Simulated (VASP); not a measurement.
Nb: single point with PBEsol

Crystal: Nb.

```
Nb
1.0
     0.00000    3.23851    3.23851
     3.23851    0.00000    3.23851
     3.23851    3.23851    0.00000
Nb
3
Direct
  0.25000 0.25000 0.25000
  0.75000 0.75000 0.75000
  0.50000 0.50000 0.50000
```

This isn't the form of Nb at room conditions, which is bcc.

| Item | Value |
| --- | --- |
| Program | VASP 6.6.1 |
| Task | single point |
| Functional | PBEsol |
| Potentials or basis | VASP PAW PBE potentials, release 64 (Nb_sv) |
| Cutoff | 500 eV |
| k mesh | 6 × 6 × 6 |
| Occupations | methfessel-paxton, width 0.1 eV |
| Spin | no spin polarisation |
| Dipole correction | no |
| Further INCAR settings | ALGO = Normal; EDIFF = 1e-06; NBANDS = 26 |

| Item | Value |
| --- | --- |
| Pressure | -11.5 GPa |
| Band gap on the k mesh | zero (an odd number of electrons rules out a gap without spin polarisation) |

Levels at points of the mesh, in eV from the Fermi level:
```tsv
k point	band 16	band 17	band 18	band 19	band 20	band 21	band 22	band 23
(0.00, 0.00, 0.00)	-1.19	-1.19	-1.19	-0.45	-0.45	-0.45	3.27	3.27
(0.50, 0.00, 0.00)	-1.63	-1.36	-1.28	-1.28	-0.14	-0.14	0.84	0.84
(0.50, 0.50, 0.00)	-1.26	-1.23	-1.15	-1.15	0.93	0.93	0.96	2.53
```

It took 23 s on 1 thread of Intel Xeon 8259CL, on a shared host, peak memory 0.2 GiB.

Caveat: the cell stands under tension; the PAW data sets were made with another functional, which shifts forces and pressure a little.
